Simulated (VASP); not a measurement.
# In7O in VASP: further runs

The runs below take In7O through single point, relaxation of cell and atoms, with PBE.

All numbers are computed with VASP 6.6.1; they aren't measurements. Logs are shortened: lines on timing, memory, paths and dates and some standing lists are left out, and cuts for length are marked.

**1. The cell of the first run**

The structure is trigonal, space group P-3m1 (No. 164). Conventional cell: a = 3.287 Å, b = 3.287 Å, c = 20.922 Å, α = 90.00°, β = 90.00°, γ = 120.00°. In (site symmetry 3m) has 3 O at 2.45 Å and 6 In at 3.29 Å within 3.3 Å. Within 4.3 Å of In (site symmetry 3m) lie 12 In at 3.29 to 3.47 Å. Within 4.3 Å of In (site symmetry -3m) lie 12 In at 3.29 to 3.43 Å. Within 4.3 Å of In (site symmetry 3m) lie 12 In at 3.29 to 3.68 Å. O (site symmetry -3m) has 6 In at 2.45 Å and 6 O at 3.29 Å within 3.3 Å.

**2. Single point, PBE**

Contents of INCAR:

```
SYSTEM = In7O
PREC = Accurate
ENCUT = 600
EDIFF = 1E-6
ISMEAR = 0
SIGMA = 0.2
LREAL = .False.
LASPH = .True.
NELM = 120
ALGO = Normal
ISIF = 2
LWAVE = .False.
LCHARG = .False.
GGA = PE
NBANDS = 58
GGA_COMPAT = .False.
```

Contents of KPOINTS:

```
regular mesh
0
Gamma
  6 6 1
  0 0 0
```

Contents of POSCAR:

```
In7O
1.0
    3.2872877490      0.0000000000      0.0000000000
   -1.6436438745      2.8468747002      0.0000000000
    0.0000000000      0.0000000000     20.9224166892
In O
7 1
Direct
    0.3333333333      0.6666666667      0.0740836772
    0.6666666667      0.3333333333      0.9259163228
    0.6666666667      0.3333333333      0.6365977780
    0.0000000000      0.0000000000      0.5000000000
    0.3333333333      0.6666666667      0.3634022220
    0.6666666667      0.3333333333      0.2247961451
    0.3333333333      0.6666666667      0.7752038549
    0.0000000000      0.0000000000      0.0000000000
```

Potentials or basis: VASP PAW PBE potentials, release 64 (In_d, O).

Started as:

```console
$ cat potpaw_PBE.64/In_d/POTCAR potpaw_PBE.64/O/POTCAR > POTCAR
$ mpirun -np 1 vasp_std > vasp.out
```

OUTCAR:

```text
SYSTEM = In7O
   PREC = Accurate
   ENCUT = 600
   EDIFF = 1E-6
   ISMEAR = 0
   LREAL = .False.
   LASPH = .True.
   NELM = 120
   ISIF = 2
   GGA = PE

 ion  position               nearest neighbor table
   1  0.333  0.667  0.074-   8 2.45   8 2.45   8 2.45   2 3.63   2 3.63   2 3.63   6 3.68   6 3.68
                             6 3.68
   2  0.667  0.333  0.926-   8 2.45   8 2.45   8 2.45   1 3.63   1 3.63   1 3.63   7 3.68   7 3.68
                             7 3.68
   3  0.667  0.333  0.637-   4 3.43   4 3.43   4 3.43   7 3.47   7 3.47   7 3.47
   4  0.000  0.000  0.500-   3 3.43   5 3.43   3 3.43   5 3.43   3 3.43   5 3.43
   5  0.333  0.667  0.363-   4 3.43   4 3.43   4 3.43   6 3.47   6 3.47   6 3.47
   6  0.667  0.333  0.225-   5 3.47   5 3.47   5 3.47   1 3.68   1 3.68   1 3.68
   7  0.333  0.667  0.775-   3 3.47   3 3.47   3 3.47   2 3.68   2 3.68   2 3.68
   8  0.000  0.000  0.000-   1 2.45   2 2.45   2 2.45   1 2.45   2 2.45   1 2.45

  LATTYP: Found a hexagonal cell.
 ALAT       =     3.2872877490
 C/A-ratio  =     6.3646441342

  Lattice vectors:

 A1 = (   3.2872877490,   0.0000000000,   0.0000000000)
 A2 = (  -1.6436438745,   2.8468747002,   0.0000000000)
 A3 = (   0.0000000000,   0.0000000000,  20.9224166892)

Analysis of symmetry for initial positions (statically):
=====================================================================
 Subroutine PRICEL returns:
 Original cell was already a primitive cell.

 Routine SETGRP: Setting up the symmetry group for a
 hexagonal supercell.

 Subroutine GETGRP returns: Found 12 space group operations
 (whereof 12 operations were pure point group operations)
 out of a pool of 24 trial point group operations.

The static configuration has the point symmetry D_3d.

Analysis of symmetry for dynamics (positions and initial velocities):
=====================================================================
 Subroutine PRICEL returns:
 Original cell was already a primitive cell.

 Routine SETGRP: Setting up the symmetry group for a
 hexagonal supercell.

 Subroutine GETGRP returns: Found 12 space group operations
 (whereof 12 operations were pure point group operations)
 out of a pool of 24 trial point group operations.

The dynamic configuration has the point symmetry D_3d.

 Subroutine INISYM returns: Found 12 space group operations
 (whereof 12 operations are pure point group operations),
 and found     1 'primitive' translations

----------------------------------------------------------------------------------------

                                     Primitive cell

  volume of cell :     195.8024

  direct lattice vectors                    reciprocal lattice vectors
     3.287287749  0.000000000  0.000000000     0.304202150  0.175631193  0.000000000
    -1.643643874  2.846874700  0.000000000     0.000000000  0.351262386  0.000000000
     0.000000000  0.000000000 20.922416689     0.000000000  0.000000000  0.047795626

  length of vectors
     3.287287749  3.287287749 20.922416689     0.351262386  0.351262386  0.047795626

  position of ions in fractional coordinates (direct lattice)
     0.333333333  0.666666667  0.074083677
     0.666666667  0.333333333  0.925916323
     0.666666667  0.333333333  0.636597778
     0.000000000  0.000000000  0.500000000
     0.333333333  0.666666667  0.363402222
     0.666666667  0.333333333  0.224796145
     0.333333333  0.666666667  0.775203855
     0.000000000  0.000000000  0.000000000

  ion indices of the primitive-cell ions
   primitive index   ion index
                 1           1
                 2           2
                 3           3
                 4           4
                 5           5
                 6           6
                 7           7
                 8           8

----------------------------------------------------------------------------------------

 KPOINTS: regular mesh

Automatic generation of k-mesh.
 Grid dimensions read from file:
 generate k-points for:    6    6    1

 Generating k-lattice:

  Cartesian coordinates                     Fractional coordinates (reciprocal lattice)
     0.050700358  0.029271866  0.000000000     0.166666667  0.000000000  0.000000000
     0.000000000  0.058543731  0.000000000     0.000000000  0.166666667  0.000000000
     0.000000000  0.000000000  0.047795626     0.000000000  0.000000000  1.000000000

  Length of vectors
     0.058543731  0.058543731  0.047795626

  Shift w.r.t. Gamma in fractional coordinates (k-lattice)
     0.000000000  0.000000000  0.000000000

 Subroutine IBZKPT returns following result:
 ===========================================

 Found      7 irreducible k-points:

 Following reciprocal coordinates:
            Coordinates               Weight
  0.000000  0.000000  0.000000      1.000000
  0.166667  0.000000  0.000000      6.000000
  0.333333  0.000000  0.000000      6.000000
  0.500000  0.000000  0.000000      3.000000
  0.166667  0.166667  0.000000      6.000000
  0.333333  0.166667  0.000000     12.000000
  0.333333  0.333333  0.000000      2.000000
   k-points           NKPTS =      7   k-points in BZ     NKDIM =      7   number of bands    NBANDS=     58
   number of dos      NEDOS =    301   number of ions     NIONS =      8
   total plane-waves  NPLWV = 131712
   dimension x,y,z NGX =    28 NGY =   28 NGZ =  168
   dimension x,y,z NGXF=    56 NGYF=   56 NGZF=  336
   ions per type =               7   1
   NGX,Y,Z   is equivalent  to a cutoff of  14.16, 14.16, 13.35 a.u.
   NGXF,Y,Z  is equivalent  to a cutoff of  28.32, 28.32, 26.70 a.u.
 SYSTEM =  In7O
   PREC   = accura    normal or accurate (medium, high low for compatibility)
   ISTART =      0    job   : 0-new  1-cont  2-samecut
   ICHARG =      2    charge: 1-file 2-atom 10-const
   ISPIN  =      1    spin polarized calculation?
   LNONCOLLINEAR =      F non collinear calculations
   LSORBIT =      F    spin-orbit coupling
   LASPH  =      T    aspherical Exc in radial PAW
   ENCUT  =  600.0 eV  44.10 Ry    6.64 a.u.   6.57  6.57 41.79*2*pi/ulx,y,z
   NELM   =    120;   NELMIN=  2; NELMDL= -5     # of ELM steps
   EDIFF  = 0.1E-05   stopping-criterion for ELM
   LREAL  =      F    real-space projection
   EDIFFG = 0.1E-04   stopping-criterion for IOM
   NSW    =      0    number of steps for IOM
   IBRION =     -1    ionic relax: 0-MD 1-quasi-New 2-CG
   NFREE  =      0    steps in history (QN), initial steepest desc. (CG)
   ISIF   =      2    stress and relaxation
   ISYM   =      2    0-nonsym 1-usesym 2-fastsym
   POTIM  = 0.5000    time-step for ionic-motion
   TEBEG  =    0.0;   TEEND  =   0.0 temperature during run
   PSTRESS=    0.0 pullay stress
   NELECT =      97.0000    total number of electrons
   NUPDOWN=      -1.0000    fix difference up-down
   EMIN   =  10.00;   EMAX   =-10.00  energy-range for DOS
   EFERMI =   0.00;   METHOD = LEGACY
   ISMEAR =     0;   SIGMA  =   0.20  broadening in eV -4-tet -1-fermi 0-gaus
   EFERMI_NEDOS =   21; number of points for ismear=-14 and -15
   IALGO  =     38    algorithm
   IMIX   =      4    mixing-type and parameters
     AMIX     =   0.40;   BMIX     =  1.00
     AMIX_MAG =   1.60;   BMIX_MAG =  1.00
  volume/ion in A,a.u.               =      24.48       165.17
  Fermi-wavevector in a.u.,A,eV,Ry     =   1.295367  2.447888 22.830239  1.677975
  Thomas-Fermi vector in A             =   2.426891
   LORBIT       =      0    0 simple, 1 ext, 2 COOP (PROOUT), +10 PAW based schemes
   GGA     = PE    functional components
   LHFCALC =     F    Hartree Fock is set to
   AEXX    =    0.0000 exact exchange contribution
   IVDW    =     0    specifies the selected vdW correction
   LEPSILON=     F    determine dielectric tensor
   LRPA    =     F    only Hartree local field effects (RPA)
 non-spin polarized calculation
 Gauss-broadening in eV      SIGMA  =   0.20
  energy-cutoff  :      600.00
  volume of cell :      195.80
 maximum number of plane-waves:      6599
 NGX is ok and might be reduce to    28
   NGX = 13   NGY = 13   NGZ = 83

 number of electron      97.0000004 magnetization

 Free energy of the ion-electron system (eV)
  ---------------------------------------------------
  ext. energy  EPLUGINS =         0.00000000
  ---------------------------------------------------
  free energy    TOTEN  =       -24.89793040 eV

  energy without entropy =      -24.83332378  energy(sigma->0) =      -24.86562709

 E-fermi :   7.0373     XC(G=0): -10.1467

 val. band max:        6.8256341025   @ k =   0.5000   0.0000   0.0000
 cond. band min:       7.0810673185   @ k =   0.3333   0.0000   0.0000
 fundamental gap:      0.2554332160
 Fermi energy:         7.0373276607

 k-point     1 :       0.0000    0.0000    0.0000
  band No.  band energies     occupation
      1     -11.7286      2.00000
      2      -7.6379      2.00000
      3      -7.6340      2.00000
      4      -7.5932      2.00000
      5      -7.5930      2.00000
      6      -7.5728      2.00000
[... 50 lines left out ...]
     57      16.2951      0.00000
     58      16.6896      0.00000

 k-point     2 :       0.1667    0.0000    0.0000
  band No.  band energies     occupation
      1     -11.6478      2.00000
      2      -7.6356      2.00000
      3      -7.6296      2.00000
      4      -7.5800      2.00000
      5      -7.5725      2.00000
      6      -7.5688      2.00000
[... 50 lines left out ...]
     57      13.8297      0.00000
     58      14.3018      0.00000

 k-point     3 :       0.3333    0.0000    0.0000
  band No.  band energies     occupation
      1     -11.4894      2.00000
      2      -7.7150      2.00000
      3      -7.6982      2.00000
      4      -7.6472      2.00000
      5      -7.6360      2.00000
      6      -7.6159      2.00000
[... 50 lines left out ...]
     57      11.2958      0.00000
     58      12.4754      0.00000

 k-point     4 :       0.5000    0.0000    0.0000
  band No.  band energies     occupation
      1     -11.4121      2.00000
      2      -7.7556      2.00000
      3      -7.7340      2.00000
      4      -7.6895      2.00000
      5      -7.6699      2.00000
      6      -7.6497      2.00000
[... 50 lines left out ...]
     57      11.2008      0.00000
     58      11.8106      0.00000

 k-point     5 :       0.1667    0.1667    0.0000
  band No.  band energies     occupation
      1     -11.5284      2.00000
      2      -7.6178      2.00000
      3      -7.6083      2.00000
      4      -7.5954      2.00000
      5      -7.5681      2.00000
      6      -7.5617      2.00000
[... 50 lines left out ...]
     57      11.2584      0.00000
     58      11.6336      0.00000

 k-point     6 :       0.3333    0.1667    0.0000
  band No.  band energies     occupation
      1     -11.4113      2.00000
      2      -7.6652      2.00000
      3      -7.6388      2.00000
      4      -7.6070      2.00000
      5      -7.5937      2.00000
      6      -7.5854      2.00000
[... 50 lines left out ...]
     57       9.8503      0.00000
     58       9.9696      0.00000

 k-point     7 :       0.3333    0.3333    0.0000
  band No.  band energies     occupation
      1     -11.3721      2.00000
      2      -7.5903      2.00000
      3      -7.5832      2.00000
      4      -7.5832      2.00000
      5      -7.5611      2.00000
      6      -7.5216      2.00000
[... 50 lines left out ...]
     57       8.8697      0.00000
     58       8.8701      0.00000

------------------------ aborting loop because EDIFF is reached ----------------------------------------

  FORCE on cell =-STRESS in cart. coord.  units (eV):
  Direction    XX          YY          ZZ          XY          YZ          ZX
  --------------------------------------------------------------------------------------
  -------------------------------------------------------------------------------------
  Total        0.3182549      0.3182549      0.9029113      0.0000000      0.0000000     -0.0000000
  in kB        2.6041605      2.6041605      7.3881847      0.0000000      0.0000000     -0.0000000
  external PRESSURE =       4.1988352 kB  Pullay stress =       0.0000000 kB

 VOLUME and BASIS-vectors are now :
 -----------------------------------------------------------------------------
  energy-cutoff  :      600.00
  volume of cell :      195.80
      direct lattice vectors                 reciprocal lattice vectors
     3.287287749  0.000000000  0.000000000     0.304202150  0.175631193  0.000000000
    -1.643643874  2.846874700  0.000000000     0.000000000  0.351262386  0.000000000
     0.000000000  0.000000000 20.922416689     0.000000000  0.000000000  0.047795626

 POSITION                                       TOTAL-FORCE (eV/Angst)
 -----------------------------------------------------------------------------------
     -0.00000      1.89792      1.55001        -0.000000      0.000000      0.015724
      1.64364      0.94896     19.37241         0.000000     -0.000000     -0.015724
      1.64364      0.94896     13.31916        -0.000000     -0.000000      0.010230
      0.00000      0.00000     10.46121         0.000000     -0.000000      0.000000
     -0.00000      1.89792      7.60325         0.000000      0.000000     -0.010230
      1.64364      0.94896      4.70328        -0.000000     -0.000000      0.005202
     -0.00000      1.89792     16.21914         0.000000     -0.000000     -0.005202
      0.00000      0.00000      0.00000         0.000000     -0.000000      0.000000
 -----------------------------------------------------------------------------------
    total drift:                                0.000000      0.000000      0.000000

  FREE ENERGIE OF THE ION-ELECTRON SYSTEM (eV)
  ---------------------------------------------------
  free  energy   TOTEN  =       -24.8979304019 eV

  energy  without entropy=      -24.8333237809  energy(sigma->0) =      -24.86562709
```

Run time: 3.8 min. Hardware: 1 thread of AMD EPYC 9R45 (Zen 5), shared host; peak memory 0.33 GiB.

What came out:

```
Free energy            : -24.8979 eV
Pressure               : 0.4 GPa
Largest force          : 0.016 eV/Å
Band gap on the k mesh : zero (an odd number of electrons rules out a gap without spin polarisation)
```

Forces in eV/Å, atoms in the order of the input:
```
In   0.000  0.000  0.016
In   0.000  0.000 -0.016
In   0.000  0.000  0.010
In   0.000  0.000  0.000
In   0.000  0.000 -0.010
In   0.000  0.000  0.005
In   0.000  0.000 -0.005
O    0.000  0.000  0.000
```

Stress tensor (GPa, compression positive):
```
0.26 0.00 0.00
0.00 0.26 0.00
0.00 0.00 0.74
```

Levels at points of the mesh, in eV from the Fermi level:
```tsv
k point	band 46	band 47	band 48	band 49	band 50	band 51
(0.00, 0.00, 0.00)	-2.84	-1.60	-1.25	1.60	1.70	4.92
(0.50, 0.00, 0.00)	-2.75	-1.82	-1.46	-1.32	-1.11	-0.21
```

Caveat: the k points lie up to 0.37 Å⁻¹ apart, too coarse for converged energies and pressures of a metal; spin-orbit coupling is left out, which moves the levels of the heavy elements; an odd number of electrons without spin polarisation forces a metal; a magnetic or distorted state may lie lower.

[end of part 1 of 2]
